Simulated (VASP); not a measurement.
# Mg3BiSb (P3m1) in VASP: a series of runs

Mg3BiSb is run at these levels: PBE; tasks: single point.

Program: VASP 6.6.1. These are calculated values, not measurements. Logs are shortened: lines on timing, memory, paths and dates and some standing lists are left out, and cuts for length are marked.

## (1) The cell of the first run

It takes space group P3m1 (No. 156, trigonal). The conventional cell has a = 4.559 Å, b = 4.559 Å, c = 7.200 Å, α = 90.00°, β = 90.00°, γ = 120.00°. Mg (site symmetry 3m) has 3 Sb at 3.07 Å and 3 Bi at 3.10 Å and 6 Mg at 3.69 to 3.80 Å within 4.0 Å. Within 3.7 Å of Mg (site symmetry 3m) lie 3 Sb at 2.82 Å and 1 Bi at 2.98 Å and 6 Mg at 3.23 to 3.69 Å. Mg (site symmetry 3m) has 3 Bi at 2.86 Å and 1 Sb at 2.88 Å and 6 Mg at 3.23 to 3.80 Å within 3.8 Å. Within 3.7 Å of Sb (site symmetry 3m) lie 7 Mg at 2.82 to 3.07 Å. Bi (site symmetry 3m) has 7 Mg at 2.86 to 3.10 Å within 3.8 Å.

## (2) Single point, PBE (25.92 Å³/atom)

INCAR

```
PREC = Accurate ; ENCUT = 520
EDIFF = 1E-6 ; ISMEAR = -1
SIGMA = 0.02 ; LREAL = F
LASPH = T ; NELM = 100
ALGO = Normal ; ISIF = 2
LWAVE = F ; LCHARG = F
GGA = PE ; NBANDS = 21
```

KPOINTS

```
regular mesh
0
Gamma
  6 6 4
```

POSCAR

```
Mg3BiSb
1.0
    4.5587460868      0.0000000000      0.0000000000
   -2.2793730434      3.9479899206      0.0000000000
    0.0000000000      0.0000000000      7.1995183497
Mg Sb Bi
3 1 1
Direct
    0.0000000000      0.0000000000      0.0056903619
    0.3333333333      0.6666666667      0.3652097294
    0.6666666667      0.3333333333      0.6252014709
    0.6666666667      0.3333333333      0.2248053947
    0.3333333333      0.6666666667      0.7790930431
```

Potentials or basis: VASP PAW PBE potentials, release 64 (Mg, Sb, Bi_d).

Run with:

```bash
cat potpaw_PBE.64/Mg/POTCAR potpaw_PBE.64/Sb/POTCAR potpaw_PBE.64/Bi_d/POTCAR > POTCAR
mpirun -np 1 vasp_std > vasp.out
```

OUTCAR:

```text
PREC = Accurate
   ENCUT = 520
   EDIFF = 1E-6
   ISMEAR = -1
   LREAL = F
   LASPH = T
   NELM = 100
   ISIF = 2
   GGA = PE

 ion  position               nearest neighbor table
   1  0.000  0.000  0.006-   4 3.07   4 3.07   4 3.07   5 3.10   5 3.10   5 3.10
   2  0.333  0.667  0.365-   4 2.82   4 2.82   4 2.82   5 2.98   3 3.23   3 3.23   3 3.23
   3  0.667  0.333  0.625-   5 2.86   5 2.86   5 2.86   4 2.88   2 3.23   2 3.23   2 3.23
   4  0.667  0.333  0.225-   2 2.82   2 2.82   2 2.82   3 2.88   1 3.07   1 3.07   1 3.07
   5  0.333  0.667  0.779-   3 2.86   3 2.86   3 2.86   2 2.98   1 3.10   1 3.10   1 3.10

  LATTYP: Found a hexagonal cell.
 ALAT       =     4.5587460868
 C/A-ratio  =     1.5792760142

  Lattice vectors:

 A1 = (   4.5587460868,   0.0000000000,   0.0000000000)
 A2 = (  -2.2793730434,   3.9479899206,   0.0000000000)
 A3 = (   0.0000000000,   0.0000000000,   7.1995183497)

Analysis of symmetry for initial positions (statically):
=====================================================================
 Subroutine PRICEL returns:
 Original cell was already a primitive cell.

 Routine SETGRP: Setting up the symmetry group for a
 hexagonal supercell.

 Subroutine GETGRP returns: Found  6 space group operations
 (whereof  6 operations were pure point group operations)
 out of a pool of 24 trial point group operations.

The static configuration has the point symmetry C_3v.

Analysis of symmetry for dynamics (positions and initial velocities):
=====================================================================
 Subroutine PRICEL returns:
 Original cell was already a primitive cell.

 Routine SETGRP: Setting up the symmetry group for a
 hexagonal supercell.

 Subroutine GETGRP returns: Found  6 space group operations
 (whereof  6 operations were pure point group operations)
 out of a pool of 24 trial point group operations.

The dynamic configuration has the point symmetry C_3v.

 Subroutine INISYM returns: Found  6 space group operations
 (whereof  6 operations are pure point group operations),
 and found     1 'primitive' translations

----------------------------------------------------------------------------------------

                                     Primitive cell

  volume of cell :     129.5761

  direct lattice vectors                    reciprocal lattice vectors
     4.558746087  0.000000000  0.000000000     0.219358565  0.126646727  0.000000000
    -2.279373043  3.947989921  0.000000000     0.000000000  0.253293453  0.000000000
[... 92 lines left out ...]
   EDIFFG = 0.1E-04   stopping-criterion for IOM
   NSW    =      0    number of steps for IOM
   IBRION =     -1    ionic relax: 0-MD 1-quasi-New 2-CG
   NFREE  =      0    steps in history (QN), initial steepest desc. (CG)
   ISIF   =      2    stress and relaxation
   ISYM   =      2    0-nonsym 1-usesym 2-fastsym
   POTIM  = 0.5000    time-step for ionic-motion
   TEBEG  =    0.0;   TEEND  =   0.0 temperature during run
   PSTRESS=    0.0 pullay stress
   NELECT =      26.0000    total number of electrons
   NUPDOWN=      -1.0000    fix difference up-down
   EMIN   =  10.00;   EMAX   =-10.00  energy-range for DOS
   EFERMI =   0.00;   METHOD = LEGACY
   ISMEAR =    -1;   SIGMA  =   0.02  broadening in eV -4-tet -1-fermi 0-gaus
   EFERMI_NEDOS =   21; number of points for ismear=-14 and -15
   IALGO  =     38    algorithm
   IMIX   =      4    mixing-type and parameters
     AMIX     =   0.40;   BMIX     =  1.00
     AMIX_MAG =   1.60;   BMIX_MAG =  1.00
  volume/ion in A,a.u.               =      25.92       174.88
  Fermi-wavevector in a.u.,A,eV,Ry     =   0.958424  1.811159 12.497991  0.918576
  Thomas-Fermi vector in A             =   2.087530
   LORBIT       =      0    0 simple, 1 ext, 2 COOP (PROOUT), +10 PAW based schemes
   GGA     = PE    functional components
   LHFCALC =     F    Hartree Fock is set to
   AEXX    =    0.0000 exact exchange contribution
   IVDW    =     0    specifies the selected vdW correction
   LEPSILON=     F    determine dielectric tensor
   LRPA    =     F    only Hartree local field effects (RPA)
 non-spin polarized calculation
  energy-cutoff  :      520.00
  volume of cell :      129.58
 maximum number of plane-waves:      3549
 NGX is ok and might be reduce to    36

 number of electron      25.9999997 magnetization

 Free energy of the ion-electron system (eV)
  ---------------------------------------------------
  ext. energy  EPLUGINS =         0.00000000
  ---------------------------------------------------
  free energy    TOTEN  =       -13.92813821 eV

  energy without entropy =      -13.92805401  energy(sigma->0) =      -13.92809611

 E-fermi :   4.9795     XC(G=0):  -9.0102

 val. band max:        4.9073413724   @ k =   0.0000   0.0000   0.0000
 cond. band min:       5.0834868039   @ k =   0.3333   0.3333   0.0000
 fundamental gap:      0.1761454315
 Fermi energy:         4.9794549823

 k-point     1 :       0.0000    0.0000    0.0000
  band No.  band energies     occupation
      1     -17.2503      2.00000
      2     -17.2503      2.00000
      3     -17.2366      2.00000
      4     -17.2065      2.00000
      5     -17.2065      2.00000
      6      -6.4783      2.00000
[... 565 lines left out ...]
     20      10.1297      0.00000
     21      10.4978      0.00000

------------------------ aborting loop because EDIFF is reached ----------------------------------------

  FORCE on cell =-STRESS in cart. coord.  units (eV):
  Direction    XX          YY          ZZ          XY          YZ          ZX
  --------------------------------------------------------------------------------------
  -------------------------------------------------------------------------------------
  Total        2.3064068      2.3064068      2.2612066     -0.0000000      0.0000000      0.0000000
  in kB       28.5181674     28.5181674     27.9592775     -0.0000000      0.0000000      0.0000000
  external PRESSURE =      28.3318708 kB  Pullay stress =       0.0000000 kB

 VOLUME and BASIS-vectors are now :
 -----------------------------------------------------------------------------
  energy-cutoff  :      520.00
  volume of cell :      129.58
      direct lattice vectors                 reciprocal lattice vectors
     4.558746087  0.000000000  0.000000000     0.219358565  0.126646727  0.000000000
    -2.279373043  3.947989921  0.000000000     0.000000000  0.253293453  0.000000000
     0.000000000  0.000000000  7.199518350     0.000000000  0.000000000  0.138898181

 POSITION                                       TOTAL-FORCE (eV/Angst)
 -----------------------------------------------------------------------------------
      0.00000      0.00000      0.04097         0.000000     -0.000000     -0.009417
     -0.00000      2.63199      2.62933         0.000000     -0.000000      0.030259
      2.27937      1.31600      4.50115         0.000000     -0.000000      0.015025
      2.27937      1.31600      1.61849         0.000000      0.000000     -0.154590
     -0.00000      2.63199      5.60909        -0.000000      0.000000      0.118724
 -----------------------------------------------------------------------------------
    total drift:                                0.000000      0.000000     -0.000410

  FREE ENERGIE OF THE ION-ELECTRON SYSTEM (eV)
  ---------------------------------------------------
  free  energy   TOTEN  =       -13.9281382140 eV

  energy  without entropy=      -13.9280540063  energy(sigma->0) =      -13.92809611
```

stdout:

```text
POSCAR found type information on POSCAR MgSbBi
 POSCAR found :  3 types and       5 ions
 scaLAPACK will be used
 LDA part: xc-table for (Slater+PW92), standard interpolation
 POSCAR, INCAR and KPOINTS ok, starting setup
 FFT: planning ... GRIDC
 FFT: planning ... GRID_SOFT
 FFT: planning ... GRID
 WAVECAR not read
 entering main loop
```

Run time: 62 s. Hardware: 1 thread of Oxide Virtual Turin-like, shared host; peak memory 0.25 GiB.

What came out:

* Free energy: -13.9281 eV
* Pressure: 2.8 GPa
* Largest force: 0.155 eV/Å
* Band gap on the k mesh: 0.18 eV (least direct gap 0.61 eV)

Forces on the atoms (eV/Å):
```
Mg   0.000  0.000 -0.009
Mg   0.000  0.000  0.030
Mg   0.000  0.000  0.015
Sb   0.000  0.000 -0.155
Bi   0.000  0.000  0.119
```

Levels at points of the mesh, in eV from the valence-band top:
```
           k point  band 11  band 12  band 13  band 14  band 15  band 16
(0.00, 0.00, 0.00)    -0.31    -0.31     0.00     0.62     1.08     3.04
(0.50, 0.00, 0.00)    -2.43    -2.30    -0.86     0.28     1.80     2.16
(0.00, 0.00, 0.50)    -0.99    -0.53    -0.53     1.53     1.64     2.65
(0.50, 0.00, 0.50)    -1.84    -1.58    -1.57     0.42     1.12     1.70
```

Caveat: spin-orbit coupling is left out, which moves the levels of the heavy elements. A k mesh can miss the band edges.

(Part 1 of 2 ends here.)
